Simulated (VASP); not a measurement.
# C in VASP: a series of runs

C is run at these levels: LDA; tasks: single point.

Program: VASP 6.6.1. These are calculated values, not measurements. Logs are shortened: lines on timing, memory, paths and dates and some standing lists are left out, and cuts for length are marked.

### 1 The cell of the first run

The cell holds a slab with vacuum, 4 atoms: a = 2.456 Å, b = 2.456 Å, c = 24.134 Å, α = 90.00°, β = 90.00°, γ = 120.00°.

### 2 Single point, LDA

INCAR

```
PREC = Accurate
ENCUT = 600
EDIFF = 1E-6
ISMEAR = 1
SIGMA = 0.3
LREAL = False
LASPH = True
NELM = 120
ALGO = Normal
ISIF = 2
LWAVE = False
LCHARG = True
GGA = CA
LELF = True
LVHAR = True
NBANDS = 16
GGA_COMPAT = False
```

KPOINTS

```
regular mesh
0
Gamma
  12 12 1
```

POSCAR

```
C
1.0
    2.4562280000      0.0000000000      0.0000000000
   -1.2281140000      2.1271550000      0.0000000000
    0.0000000000      0.0000000000     24.1339600000
C
4
Direct
    0.0000000000      0.0000000000      0.5704690000
    0.0000000000      0.0000000000      0.4295310000
    0.3333333333      0.6666666667      0.4295250000
    0.6666666667      0.3333333333      0.5704750000
```

Potentials or basis: VASP PAW LDA potentials, release 64 (C).

Command:

```bash
cat potpaw_LDA.64/C/POTCAR > POTCAR
mpirun -np 1 vasp_std > vasp.out
```

OUTCAR:

```text
PREC = Accurate
   ENCUT = 600
   EDIFF = 1E-6
   ISMEAR = 1
   LREAL = False
   LASPH = True
   NELM = 120
   ISIF = 2
   GGA = CA

 ion  position               nearest neighbor table
   1  0.000  0.000  0.570-   4 1.42   4 1.42   4 1.42
   2  0.000  0.000  0.430-   3 1.42   3 1.42   3 1.42
   3  0.333  0.667  0.430-   2 1.42   2 1.42   2 1.42
   4  0.667  0.333  0.570-   1 1.42   1 1.42   1 1.42

  LATTYP: Found a hexagonal cell.
 ALAT       =     2.4562280000
 C/A-ratio  =     9.8256187943

  Lattice vectors:

 A1 = (   2.4562280000,   0.0000000000,   0.0000000000)
 A2 = (  -1.2281140000,   2.1271550000,   0.0000000000)
 A3 = (   0.0000000000,   0.0000000000,  24.1339600000)

Analysis of symmetry for initial positions (statically):
=====================================================================
 Subroutine PRICEL returns:
 Original cell was already a primitive cell.

 Routine SETGRP: Setting up the symmetry group for a
 hexagonal supercell.

 Subroutine GETGRP returns: Found 12 space group operations
 (whereof 12 operations were pure point group operations)
 out of a pool of 24 trial point group operations.

The static configuration has the point symmetry D_3d.

Analysis of symmetry for dynamics (positions and initial velocities):
=====================================================================
 Subroutine PRICEL returns:
 Original cell was already a primitive cell.

 Routine SETGRP: Setting up the symmetry group for a
 hexagonal supercell.

 Subroutine GETGRP returns: Found 12 space group operations
 (whereof 12 operations were pure point group operations)
 out of a pool of 24 trial point group operations.

The dynamic configuration has the point symmetry D_3d.

 Subroutine INISYM returns: Found 12 space group operations
 (whereof 12 operations are pure point group operations),
 and found     1 'primitive' translations

----------------------------------------------------------------------------------------

                                     Primitive cell

  volume of cell :     126.0946

  direct lattice vectors                    reciprocal lattice vectors
     2.456228000  0.000000000  0.000000000     0.407128328  0.235055743  0.000000000
    -1.228114000  2.127155000  0.000000000     0.000000000  0.470111487  0.000000000
     0.000000000  0.000000000 24.133960000     0.000000000  0.000000000  0.041435388

  length of vectors
     2.456228000  2.456227268 24.133960000     0.470111347  0.470111487  0.041435388

  position of ions in fractional coordinates (direct lattice)
     0.000000000  0.000000000  0.570469000
     0.000000000  0.000000000  0.429531000
     0.333333333  0.666666667  0.429525000
     0.666666667  0.333333333  0.570475000

  ion indices of the primitive-cell ions
   primitive index   ion index
                 1           1
                 2           2
                 3           3
                 4           4

----------------------------------------------------------------------------------------

 KPOINTS: regular mesh

Automatic generation of k-mesh.
 Grid dimensions read from file:
 generate k-points for:   12   12    1

 Generating k-lattice:

  Cartesian coordinates                     Fractional coordinates (reciprocal lattice)
     0.033927361  0.019587979  0.000000000     0.083333333  0.000000000  0.000000000
     0.000000000  0.039175957  0.000000000     0.000000000  0.083333333  0.000000000
     0.000000000  0.000000000  0.041435388     0.000000000  0.000000000  1.000000000

  Length of vectors
     0.039175946  0.039175957  0.041435388

  Shift w.r.t. Gamma in fractional coordinates (k-lattice)
     0.000000000  0.000000000  0.000000000

 Subroutine IBZKPT returns following result:
 ===========================================

 Found     19 irreducible k-points:

 Following reciprocal coordinates:
            Coordinates               Weight
  0.000000  0.000000  0.000000      1.000000
  0.083333  0.000000  0.000000      6.000000
  0.166667  0.000000  0.000000      6.000000
  0.250000  0.000000  0.000000      6.000000
  0.333333  0.000000  0.000000      6.000000
  0.416667  0.000000  0.000000      6.000000
[... 11 lines left out ...]
  0.333333  0.250000  0.000000     12.000000
  0.333333  0.333333  0.000000      2.000000
   k-points           NKPTS =     19   k-points in BZ     NKDIM =     19   number of bands    NBANDS=     16
   number of dos      NEDOS =    301   number of ions     NIONS =      4
   total plane-waves  NPLWV =  78400
   dimension x,y,z NGX =    20 NGY =   20 NGZ =  196
   dimension x,y,z NGXF=    40 NGYF=   40 NGZF=  392
   ions per type =               4
   NGX,Y,Z   is equivalent  to a cutoff of  13.54, 13.54, 13.50 a.u.
   NGXF,Y,Z  is equivalent  to a cutoff of  27.07, 27.07, 27.00 a.u.
 SYSTEM =  unknown system
   PREC   = accura    normal or accurate (medium, high low for compatibility)
   ISTART =      0    job   : 0-new  1-cont  2-samecut
   ICHARG =      2    charge: 1-file 2-atom 10-const
   ISPIN  =      1    spin polarized calculation?
   LNONCOLLINEAR =      F non collinear calculations
   LSORBIT =      F    spin-orbit coupling
   LASPH  =      T    aspherical Exc in radial PAW
   ENCUT  =  600.0 eV  44.10 Ry    6.64 a.u.   4.91  4.91 48.20*2*pi/ulx,y,z
   NELM   =    120;   NELMIN=  2; NELMDL= -5     # of ELM steps
   EDIFF  = 0.1E-05   stopping-criterion for ELM
   LREAL  =      F    real-space projection
   EDIFFG = 0.1E-04   stopping-criterion for IOM
   NSW    =      0    number of steps for IOM
   IBRION =     -1    ionic relax: 0-MD 1-quasi-New 2-CG
   NFREE  =      0    steps in history (QN), initial steepest desc. (CG)
   ISIF   =      2    stress and relaxation
   ISYM   =      2    0-nonsym 1-usesym 2-fastsym
   POTIM  = 0.5000    time-step for ionic-motion
   TEBEG  =    0.0;   TEEND  =   0.0 temperature during run
   PSTRESS=    0.0 pullay stress
   NELECT =      16.0000    total number of electrons
   NUPDOWN=      -1.0000    fix difference up-down
   EMIN   =  10.00;   EMAX   =-10.00  energy-range for DOS
   EFERMI =   0.00;   METHOD = LEGACY
   ISMEAR =     1;   SIGMA  =   0.30  broadening in eV -4-tet -1-fermi 0-gaus
   EFERMI_NEDOS =   21; number of points for ismear=-14 and -15
   IALGO  =     38    algorithm
   IMIX   =      4    mixing-type and parameters
     AMIX     =   0.40;   BMIX     =  1.00
     AMIX_MAG =   1.60;   BMIX_MAG =  1.00
  volume/ion in A,a.u.               =      31.52       212.73
  Fermi-wavevector in a.u.,A,eV,Ry     =   0.822652  1.554586  9.207823  0.676756
  Thomas-Fermi vector in A             =   1.934024
   LORBIT       =      0    0 simple, 1 ext, 2 COOP (PROOUT), +10 PAW based schemes
   GGA     = CA    functional components
   LHFCALC =     F    Hartree Fock is set to
   AEXX    =    0.0000 exact exchange contribution
   IVDW    =     0    specifies the selected vdW correction
   LEPSILON=     F    determine dielectric tensor
   LRPA    =     F    only Hartree local field effects (RPA)
 non-spin polarized calculation
 Methfessel and Paxton  Order N= 1 SIGMA  =   0.30
  energy-cutoff  :      600.00
  volume of cell :      126.09
 maximum number of plane-waves:      4269
 NGX is ok and might be reduce to    20

 number of electron      16.0000000 magnetization

 Free energy of the ion-electron system (eV)
  ---------------------------------------------------
  ext. energy  EPLUGINS =         0.00000000
  ---------------------------------------------------
  free energy    TOTEN  =       -40.40378587 eV

  energy without entropy =      -40.40239690  energy(sigma->0) =      -40.40332288

 E-fermi :  -1.9892     XC(G=0):  -3.3638

 val. band max:       -1.9898484086   @ k =   0.3333   0.3333   0.0000
 cond. band min:      -1.6601170981   @ k =   0.3333   0.3333   0.0000
 fundamental gap:      0.3297313105
 Fermi energy:        -1.9892287287

 k-point     1 :       0.0000    0.0000    0.0000
  band No.  band energies     occupation
      1     -21.4360      2.00000
      2     -21.2923      2.00000
      3     -10.1659      2.00000
      4      -9.2152      2.00000
      5      -5.0063      2.00000
      6      -5.0063      2.00000
[... 8 lines left out ...]
     15       5.0977      0.00000
     16       6.3541      0.00000

 k-point     2 :       0.0833    0.0000    0.0000
  band No.  band energies     occupation
      1     -21.2711      2.00000
      2     -21.1288      2.00000
      3      -9.9649      2.00000
      4      -9.0203      2.00000
      5      -5.6469      2.00000
      6      -5.6321      2.00000
[... 8 lines left out ...]
     15       5.3215      0.00000
     16       6.4180      0.00000

 k-point     3 :       0.1667    0.0000    0.0000
  band No.  band energies     occupation
      1     -20.7780      2.00000
      2     -20.6402      2.00000
      3      -9.3666      2.00000
      4      -8.4417      2.00000
      5      -7.2668      2.00000
      6      -7.2381      2.00000
[... 8 lines left out ...]
     15       5.9822      0.00000
     16       6.3957      0.00000

 k-point     4 :       0.2500    0.0000    0.0000
  band No.  band energies     occupation
      1     -19.9625      2.00000
      2     -19.8321      2.00000
      3      -9.3533      2.00000
      4      -9.3083      2.00000
      5      -8.3877      2.00000
      6      -7.5002      2.00000
[... 8 lines left out ...]
     15       5.6430      0.00000
     16       6.1343      0.00000

 k-point     5 :       0.3333    0.0000    0.0000
  band No.  band energies     occupation
      1     -18.8359      2.00000
      2     -18.7156      2.00000
      3     -11.5536      2.00000
      4     -11.4919      2.00000
      5      -7.7810      2.00000
      6      -7.7580      2.00000
[... 8 lines left out ...]
     15       6.2788      0.00000
     16       6.9670      0.00000

 k-point     6 :       0.4167    0.0000    0.0000
  band No.  band energies     occupation
      1     -17.4249      2.00000
      2     -17.3176      2.00000
      3     -13.6624      2.00000
      4     -13.5859      2.00000
      5      -8.2577      2.00000
      6      -8.2336      2.00000
[... 8 lines left out ...]
     15       8.3325      0.00000
     16       9.0087      0.00000
[... 172 lines left out ...]
 k-point    16 :       0.4167    0.1667    0.0000
  band No.  band energies     occupation
      1     -15.6541      2.00000
      2     -15.6036      2.00000
      3     -14.7920      2.00000
      4     -14.7560      2.00000
      5     -10.2353      2.00000
      6     -10.1915      2.00000
[... 8 lines left out ...]
     15       9.7141      0.00000
     16       9.8765      0.00000

 k-point    17 :       0.2500    0.2500    0.0000
  band No.  band energies     occupation
      1     -17.1232      2.00000
      2     -17.0185      2.00000
      3     -12.3762      2.00000
      4     -12.3414      2.00000
      5     -10.9910      2.00000
      6     -10.9647      2.00000
[... 8 lines left out ...]
     15       9.3433      0.00000
     16      10.0168      0.00000

 k-point    18 :       0.3333    0.2500    0.0000
  band No.  band energies     occupation
      1     -15.6720      2.00000
      2     -15.5857      2.00000
      3     -13.8324      2.00000
      4     -13.7722      2.00000
      5     -11.7007      2.00000
      6     -11.6537      2.00000
[... 8 lines left out ...]
     15      10.5723      0.00000
     16      10.7732      0.00000

 k-point    19 :       0.3333    0.3333    0.0000
  band No.  band energies     occupation
      1     -14.4354      2.00000
      2     -14.3890      2.00000
      3     -14.3890      2.00000
      4     -14.3472      2.00000
      5     -12.6457      2.00000
      6     -12.6457      2.00000
[... 8 lines left out ...]
     15      10.8603      0.00000
     16      11.8186      0.00000

------------------------ aborting loop because EDIFF is reached ----------------------------------------

  FORCE on cell =-STRESS in cart. coord.  units (eV):
  Direction    XX          YY          ZZ          XY          YZ          ZX
  --------------------------------------------------------------------------------------
  -------------------------------------------------------------------------------------
  Total       -1.1275503     -1.1275494     -0.1781729      0.0000000      0.0000000      0.0000000
  in kB      -14.3268295    -14.3268181     -2.2638925      0.0000000      0.0000000      0.0000000
  external PRESSURE =     -10.3058467 kB  Pullay stress =       0.0000000 kB

 VOLUME and BASIS-vectors are now :
 -----------------------------------------------------------------------------
  energy-cutoff  :      600.00
  volume of cell :      126.09
      direct lattice vectors                 reciprocal lattice vectors
     2.456228000  0.000000000  0.000000000     0.407128328  0.235055743  0.000000000
    -1.228114000  2.127155000  0.000000000     0.000000000  0.470111487  0.000000000
     0.000000000  0.000000000 24.133960000     0.000000000  0.000000000  0.041435388

 POSITION                                       TOTAL-FORCE (eV/Angst)
 -----------------------------------------------------------------------------------
      0.00000      0.00000     13.76768        -0.000000     -0.000000     -0.024561
      0.00000      0.00000     10.36628         0.000000      0.000000      0.024561
     -0.00000      1.41810     10.36614        -0.000000     -0.000000      0.002475
      1.22811      0.70905     13.76782         0.000000     -0.000000     -0.002475
 -----------------------------------------------------------------------------------
    total drift:                                0.000000     -0.000000     -0.000000

  FREE ENERGIE OF THE ION-ELECTRON SYSTEM (eV)
  ---------------------------------------------------
  free  energy   TOTEN  =       -40.4037858726 eV

  energy  without entropy=      -40.4023969044  energy(sigma->0) =      -40.40332288
```

Run time: 89 s. Hardware: 1 thread of Intel Xeon 8481C, shared host; peak memory 0.21 GiB.

What came out:

| Quantity | Value |
| --- | --- |
| Free energy | -40.4038 eV |
| Largest force | 0.025 eV/Å |
| Band gap on the k mesh | zero (filled and empty bands touch) |

Forces on the atoms (eV/Å):
```
C    0.000  0.000 -0.025
C    0.000  0.000  0.025
C    0.000  0.000  0.002
C    0.000  0.000 -0.002
```

Levels at points of the mesh, in eV from the Fermi level:
| k point | band 5 | band 6 | band 7 | band 8 | band 9 | band 10 | band 11 | band 12 |
| --- | --- | --- | --- | --- | --- | --- | --- | --- |
| (0.00, 0.00, 0.00) | -3.02 | -3.02 | -3.01 | -3.01 | 3.47 | 4.01 | 4.58 | 5.30 |
| (0.50, 0.00, 0.00) | -6.43 | -6.41 | -2.56 | -2.22 | 1.49 | 1.84 | 7.49 | 7.67 |

Caveat: there is no dipole correction, which matters where the two faces differ.

### 3 Single point, LDA

INCAR

```
SYSTEM = C
PREC = Accurate ; ENCUT = 600
EDIFF = 1E-6 ; ISMEAR = 1
SIGMA = 0.1 ; LREAL = .False.
LASPH = .True. ; NELM = 120
ALGO = Normal ; ISIF = 2
LWAVE = .False. ; LCHARG = .False.
NBANDS = 16 ; GGA_COMPAT = .False.
```

KPOINTS

```
regular mesh
0
Gamma
  12 12 1
  0 0 0
```

POSCAR is that of step 2.

Potentials or basis: VASP PAW LDA potentials, release 64 (C).

Command:

```bash
cat potpaw_LDA.64/C/POTCAR > POTCAR
mpirun -np 1 vasp_std > vasp.out
```

Run time: 51 s. Hardware: 1 thread of Intel Xeon 8481C, shared host; peak memory 0.21 GiB.

It converged, with:

- Free energy: -40.4026 eV
- Largest force: 0.023 eV/Å
- Band gap on the k mesh: zero (filled and empty bands touch)

Forces on the atoms (eV/Å):
```
C    0.000  0.000 -0.023
C    0.000  0.000  0.023
C    0.000  0.000  0.003
C    0.000  0.000 -0.003
```

Levels at points of the mesh, in eV from the Fermi level:
```csv
k point,band 4,band 5,band 6,band 7,band 8,band 9,band 10,band 11,band 12,band 13
"(0.00, 0.00, 0.00)",-7.23,-3.02,-3.02,-3.01,-3.01,3.47,4.01,4.58,5.30,5.61
"(0.50, 0.00, 0.00)",-13.18,-6.43,-6.41,-2.56,-2.22,1.49,1.84,7.49,7.68,11.14
```

Caveat: there is no dipole correction, which matters where the two faces differ.

The gap in the log of VASP goes by the Fermi energy; the results here count the filled bands.